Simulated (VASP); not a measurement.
# Ni (Fm-3m) in VASP: single point with LDA

Aim: the single point of Ni with LDA.

All numbers are computed with VASP 6.6.1; they aren't measurements. Logs are shortened: lines on timing, memory, paths and dates and some standing lists are left out, and cuts for length are marked.

### 1 The cell of the first run

The structure is cubic, space group Fm-3m (No. 225). The conventional cell has a = 3.551 Å, b = 3.551 Å, c = 3.551 Å, α = 90.00°, β = 90.00°, γ = 90.00°. Within 3.3 Å of Ni (site symmetry m-3m) lie 12 Ni at 2.51 Å.

### 2 Single point, LDA, collinear spin, ferromagnetic start

INCAR reads:

```
PREC     = Accurate       # precision mode
ENCUT    = 600            # plane-wave cutoff, eV
EDIFF    = 1E-6           # SCF threshold, eV
ISMEAR   = 0              # smearing method
SIGMA    = 0.1            # smearing width, eV
LREAL    = F              # projectors in reciprocal space
LASPH    = T              # aspherical terms in the spheres
NELM     = 200            # most SCF steps
ALGO     = Normal         # electronic algorithm
ISIF     = 2              # what is computed and relaxed
LWAVE    = F              # write WAVECAR
LCHARG   = F              # write CHGCAR
ISPIN    = 2              # spin polarisation
MAGMOM   = 0.8            # initial moments
LORBIT   = 11             # projections on sites
LMAXMIX  = 4              # l up to which the mixer works
NBANDS   = 15             # bands
GGA_COMPAT= F
```

KPOINTS reads:

```
Automatic mesh
0
Gamma
  20 20 20
```

POSCAR reads:

```
Ni
1.0
    0.0000000000      1.7756500000      1.7756500000
    1.7756500000      0.0000000000      1.7756500000
    1.7756500000      1.7756500000      0.0000000000
Ni
1
Direct
    0.0000000000      0.0000000000      0.0000000000
```

Potentials or basis: VASP PAW LDA potentials, release 64 (Ni).

Started as:

```bash
> cat potpaw_LDA.64/Ni/POTCAR > POTCAR
> mpirun -np 1 vasp_std > vasp.out
```

OUTCAR:

```text
PREC = Accurate
   ENCUT = 600
   EDIFF = 1E-6
   ISMEAR = 0
   LREAL = F
   LASPH = T
   NELM = 200
   ISIF = 2
   ISPIN = 2
   LORBIT = 11

 ion  position               nearest neighbor table
   1  0.000  0.000  0.000-

  LATTYP: Found a face centered cubic cell.
 ALAT       =     3.5513000000

  Lattice vectors:

 A1 = (   0.0000000000,   1.7756500000,   1.7756500000)
 A2 = (   1.7756500000,   0.0000000000,   1.7756500000)
 A3 = (   1.7756500000,   1.7756500000,   0.0000000000)

Analysis of symmetry for initial positions (statically):
=====================================================================
 Subroutine PRICEL returns:
 Original cell was already a primitive cell.

 Routine SETGRP: Setting up the symmetry group for a
 face centered cubic supercell.

 Subroutine GETGRP returns: Found 48 space group operations
 (whereof 48 operations were pure point group operations)
 out of a pool of 48 trial point group operations.

The static configuration has the point symmetry O_h .

Analysis of symmetry for dynamics (positions and initial velocities):
=====================================================================
 Subroutine PRICEL returns:
 Original cell was already a primitive cell.

 Routine SETGRP: Setting up the symmetry group for a
 face centered cubic supercell.

 Subroutine GETGRP returns: Found 48 space group operations
 (whereof 48 operations were pure point group operations)
 out of a pool of 48 trial point group operations.

The dynamic configuration has the point symmetry O_h .

Analysis of structural, dynamic, and magnetic symmetry:
=====================================================================
 Subroutine PRICEL returns:
 Original cell was already a primitive cell.

 Routine SETGRP: Setting up the symmetry group for a
 face centered cubic supercell.

 Subroutine GETGRP returns: Found 48 space group operations
 (whereof 48 operations were pure point group operations)
 out of a pool of 48 trial point group operations.

The overall configuration has the point symmetry O_h .

 Subroutine INISYM returns: Found 48 space group operations
 (whereof 48 operations are pure point group operations),
 and found     1 'primitive' translations

----------------------------------------------------------------------------------------

                                     Primitive cell

  volume of cell :      11.1970

  direct lattice vectors                    reciprocal lattice vectors
     0.000000000  1.775650000  1.775650000    -0.281587024  0.281587024  0.281587024
     1.775650000  0.000000000  1.775650000     0.281587024 -0.281587024  0.281587024
     1.775650000  1.775650000  0.000000000     0.281587024  0.281587024 -0.281587024

  length of vectors
     2.511148312  2.511148312  2.511148312     0.487723033  0.487723033  0.487723033

  position of ions in fractional coordinates (direct lattice)
     0.000000000  0.000000000  0.000000000

  ion indices of the primitive-cell ions
   primitive index   ion index
                 1           1

----------------------------------------------------------------------------------------

 KPOINTS: Automatic mesh

Automatic generation of k-mesh.
 Grid dimensions read from file:
 generate k-points for:   20   20   20

 Generating k-lattice:

  Cartesian coordinates                     Fractional coordinates (reciprocal lattice)
    -0.014079351  0.014079351  0.014079351     0.050000000  0.000000000  0.000000000
     0.014079351 -0.014079351  0.014079351     0.000000000  0.050000000  0.000000000
     0.014079351  0.014079351 -0.014079351     0.000000000  0.000000000  0.050000000

  Length of vectors
     0.024386152  0.024386152  0.024386152

  Shift w.r.t. Gamma in fractional coordinates (k-lattice)
     0.000000000  0.000000000  0.000000000

 Subroutine IBZKPT returns following result:
 ===========================================

 Found    256 irreducible k-points:

 Following reciprocal coordinates:
            Coordinates               Weight
  0.000000  0.000000  0.000000      1.000000
  0.050000  0.000000  0.000000      8.000000
  0.100000  0.000000  0.000000      8.000000
  0.150000  0.000000  0.000000      8.000000
  0.200000  0.000000  0.000000      8.000000
  0.250000  0.000000  0.000000      8.000000
[... 16 lines left out ...]
 -0.400000  0.050000  0.000000     24.000000
 -0.350000  0.050000  0.000000     24.000000
 [... further k-points ...]
   k-points           NKPTS =    256   k-points in BZ     NKDIM =    256   number of bands    NBANDS=     15
   number of dos      NEDOS =    301   number of ions     NIONS =      1
   total plane-waves  NPLWV =   8000
   dimension x,y,z NGX =    20 NGY =   20 NGZ =   20
   dimension x,y,z NGXF=    40 NGYF=   40 NGZF=   40
   ions per type =               1
   NGX,Y,Z   is equivalent  to a cutoff of  13.24, 13.24, 13.24 a.u.
   NGXF,Y,Z  is equivalent  to a cutoff of  26.48, 26.48, 26.48 a.u.
 SYSTEM =  unknown system
   PREC   = accura    normal or accurate (medium, high low for compatibility)
   ISTART =      0    job   : 0-new  1-cont  2-samecut
   ICHARG =      2    charge: 1-file 2-atom 10-const
   ISPIN  =      2    spin polarized calculation?
   LNONCOLLINEAR =      F non collinear calculations
   LSORBIT =      F    spin-orbit coupling
   LASPH  =      T    aspherical Exc in radial PAW
   ENCUT  =  600.0 eV  44.10 Ry    6.64 a.u.   5.02  5.02  5.02*2*pi/ulx,y,z
   NELM   =    200;   NELMIN=  2; NELMDL= -5     # of ELM steps
   EDIFF  = 0.1E-05   stopping-criterion for ELM
   LREAL  =      F    real-space projection
   EDIFFG = 0.1E-04   stopping-criterion for IOM
   NSW    =      0    number of steps for IOM
   IBRION =     -1    ionic relax: 0-MD 1-quasi-New 2-CG
   NFREE  =      0    steps in history (QN), initial steepest desc. (CG)
   ISIF   =      2    stress and relaxation
   ISYM   =      2    0-nonsym 1-usesym 2-fastsym
   POTIM  = 0.5000    time-step for ionic-motion
   TEBEG  =    0.0;   TEEND  =   0.0 temperature during run
   PSTRESS=    0.0 pullay stress
   NELECT =      10.0000    total number of electrons
   NUPDOWN=      -1.0000    fix difference up-down
   EMIN   =  10.00;   EMAX   =-10.00  energy-range for DOS
   EFERMI =   0.00;   METHOD = LEGACY
   ISMEAR =     0;   SIGMA  =   0.10  broadening in eV -4-tet -1-fermi 0-gaus
   EFERMI_NEDOS =   21; number of points for ismear=-14 and -15
   IALGO  =     38    algorithm
   IMIX   =      4    mixing-type and parameters
     AMIX     =   0.40;   BMIX     =  1.00
     AMIX_MAG =   1.60;   BMIX_MAG =  1.00
  volume/ion in A,a.u.               =      11.20        75.56
  Fermi-wavevector in a.u.,A,eV,Ry     =   1.576549  2.979246 33.817371  2.485507
  Thomas-Fermi vector in A             =   2.677365
   LORBIT       =     11    0 simple, 1 ext, 2 COOP (PROOUT), +10 PAW based schemes
   GGA     = CA    functional components
   LHFCALC =     F    Hartree Fock is set to
   AEXX    =    0.0000 exact exchange contribution
   IVDW    =     0    specifies the selected vdW correction
   LEPSILON=     F    determine dielectric tensor
   LRPA    =     F    only Hartree local field effects (RPA)
 spin polarized calculation
 Gauss-broadening in eV      SIGMA  =   0.10
  energy-cutoff  :      600.00
  volume of cell :       11.20
 maximum number of plane-waves:       388
   NGX =  9   NGY =  9   NGZ =  9

 number of electron      10.0000007 magnetization       0.6149616

 Free energy of the ion-electron system (eV)
  ---------------------------------------------------
  ext. energy  EPLUGINS =         0.00000000
  ---------------------------------------------------
  free energy    TOTEN  =        -6.49691902 eV

  energy without entropy =       -6.48717485  energy(sigma->0) =       -6.49204694

 E-fermi :   8.6194     XC(G=0): -13.4430

 val. band max:        8.6104288038   @ k =  -0.4500   0.5000   0.0500
 cond. band min:       8.6201608222   @ k =   0.3500   0.1500   0.0500
 fundamental gap:      0.0097320184
 Fermi energy:         8.6194167146

 spin component 1

 k-point     1 :       0.0000    0.0000    0.0000
  band No.  band energies     occupation
      1      -0.1633      1.00000
      2       6.3374      1.00000
      3       6.3374      1.00000
      4       6.3374      1.00000
      5       7.4430      1.00000
      6       7.4430      1.00000
      7      32.1668      0.00000
      8      35.6870      0.00000
      9      35.6870      0.00000
     10      35.6870      0.00000
     11      38.5643      0.00000
     12      38.5643      0.00000
     13      38.5643      0.00000
     14      41.8198      0.00000
     15      47.4765      0.00000
[... 397 lines left out ...]
 k-point    24 :      -0.3500    0.0500    0.0000
  band No.  band energies     occupation
      1       3.6221      1.00000
      2       6.4072      1.00000
      3       6.4590      1.00000
      4       6.5790      1.00000
      5       7.7842      1.00000
      6       8.1205      1.00000
      7      17.5732      0.00000
      8      30.0172      0.00000
      9      32.2707      0.00000
     10      33.8920      0.00000
     11      36.0577      0.00000
     12      37.8361      0.00000
     13      41.9248      0.00000
     14      48.3995      0.00000
     15      50.0726      0.00000

 [... further k-points ...]

 spin component 2

 k-point     1 :       0.0000    0.0000    0.0000
  band No.  band energies     occupation
      1      -0.1245      1.00000
      2       6.9651      1.00000
      3       6.9651      1.00000
      4       6.9651      1.00000
      5       8.0213      1.00000
      6       8.0213      1.00000
      7      32.1430      0.00000
      8      35.7381      0.00000
      9      35.7381      0.00000
     10      35.7381      0.00000
     11      38.7252      0.00000
     12      38.7252      0.00000
     13      38.7252      0.00000
     14      41.7912      0.00000
     15      47.6404      0.00000
[... 397 lines left out ...]
 k-point    24 :      -0.3500    0.0500    0.0000
  band No.  band energies     occupation
      1       3.8476      1.00000
      2       6.9237      1.00000
      3       6.9873      1.00000
      4       7.0351      1.00000
      5       8.4288      0.99649
      6       8.7390      0.04543
      7      17.8217      0.00000
      8      30.0815      0.00000
      9      32.3213      0.00000
     10      34.0208      0.00000
     11      36.1720      0.00000
     12      37.9346      0.00000
     13      42.0472      0.00000
     14      48.5130      0.00000
     15      50.2780      0.00000

 [... further k-points ...]
[... 5 lines left out ...]
  --------------------------------------------------------------------------------------
  -------------------------------------------------------------------------------------
  Total       -1.4930560     -1.4930560     -1.4930560      0.0000000      0.0000000     -0.0000000
  in kB     -213.6409866   -213.6409866   -213.6409866      0.0000000      0.0000000     -0.0000000
  external PRESSURE =    -213.6409866 kB  Pullay stress =       0.0000000 kB

 VOLUME and BASIS-vectors are now :
 -----------------------------------------------------------------------------
  energy-cutoff  :      600.00
  volume of cell :       11.20
      direct lattice vectors                 reciprocal lattice vectors
     0.000000000  1.775650000  1.775650000    -0.281587024  0.281587024  0.281587024
     1.775650000  0.000000000  1.775650000     0.281587024 -0.281587024  0.281587024
     1.775650000  1.775650000  0.000000000     0.281587024  0.281587024 -0.281587024

 POSITION                                       TOTAL-FORCE (eV/Angst)
 -----------------------------------------------------------------------------------
      0.00000      0.00000      0.00000        -0.000000     -0.000000     -0.000000
 -----------------------------------------------------------------------------------
    total drift:                                0.000000      0.000000      0.000000

  FREE ENERGIE OF THE ION-ELECTRON SYSTEM (eV)
  ---------------------------------------------------
  free  energy   TOTEN  =        -6.4969190201 eV

  energy  without entropy=       -6.4871748544  energy(sigma->0) =       -6.49204694

 total charge

# of ion       s       p       d       tot
------------------------------------------
    1        0.487   0.471   8.313   9.271

 magnetization (x)

# of ion       s       p       d       tot
------------------------------------------
    1       -0.005  -0.018   0.646   0.622
```

Wall time 86 s (1 thread of Intel Xeon 8481C, shared host); peak memory 0.19 GiB.

What came out:

- Free energy: -6.4969 eV
- Pressure: -21.4 GPa
- Net moment: 0.61 μB per cell
- Site moments: Ni +0.62 μB
- Valence electrons inside the program's atomic spheres: Ni 9.27

Caveat: the cell stands under tension.
